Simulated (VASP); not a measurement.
Wanted: the native input for a VASP 6.6.1 run.

| Item | Value |
| --- | --- |
| Task | single point |
| Functional | BLYP |
| Dispersion | D4 |
| Potentials or basis | VASP PAW PBE potentials, release 64 (Zn, S) |
| Cutoff | 520 eV |
| k mesh | 8 × 8 × 3 |
| Occupations | fermi-dirac, width 0.05 eV |
| Spin | no spin polarisation |
| Dipole correction | no |
| Further INCAR settings | ALGO = Normal; EDIFF = 1e-07; NBANDS = 46 |

The structure of ZnS lies in POSCAR:

```
ZnS
1.0
    3.8162953076      0.0000000000      0.0000000000
   -1.9081476538      3.3050086847      0.0000000000
    0.0000000000      0.0000000000     12.5154215606
Zn S
4 4
Direct
    0.6666666667      0.3333333333      0.7501077137
    0.3333333333      0.6666666667      0.2501077137
    0.0000000000      0.0000000000      0.5002789917
    0.0000000000      0.0000000000      0.0002789917
    0.6666666667      0.3333333333      0.9375164402
    0.3333333333      0.6666666667      0.4375164402
    0.0000000000      0.0000000000      0.6870968544
    0.0000000000      0.0000000000      0.1870968544
```

The input as run:

INCAR

```
  AGGAC = 1.0
  AGGAX = 1.0
  ALDAC = 0.0
  ALDAX = 1.0
  ALGO = Normal
  EDIFF = 1E-7
  ENCUT = 520
  GGA = B5
  ISIF = 2
  ISMEAR = -1
  IVDW = 13
  LASPH = T
  LCHARG = T
  LELF = T
  LREAL = F
  LVHAR = T
  LWAVE = F
  NBANDS = 46
  NELM = 80
  PREC = Accurate
  SIGMA = 0.05
  VDW_A1 = 0.44488865
  VDW_A2 = 4.0933009
  VDW_S6 = 1.0
  VDW_S8 = 2.34076671
```

KPOINTS

```
k-points
0
Gamma
  8 8 3
```

Potentials or basis: VASP PAW PBE potentials, release 64 (Zn, S).

Launch:

```bash
$ cat potpaw_PBE.64/Zn/POTCAR potpaw_PBE.64/S/POTCAR > POTCAR
$ mpirun -np 1 vasp_std > vasp.out
```

Results of the run:

The pressure is 0.1 GPa, the band gap on the k mesh is 2.15 eV and the dispersion energy per atom is -0.578 eV.

Caveat: the PAW data sets were made with another functional, which shifts forces and pressure a little.

Run time: 2.3 min on 1 thread of AMD EPYC 9R45 96-Core Processor (Zen 5) (shared host), peak memory 0.28 GiB.
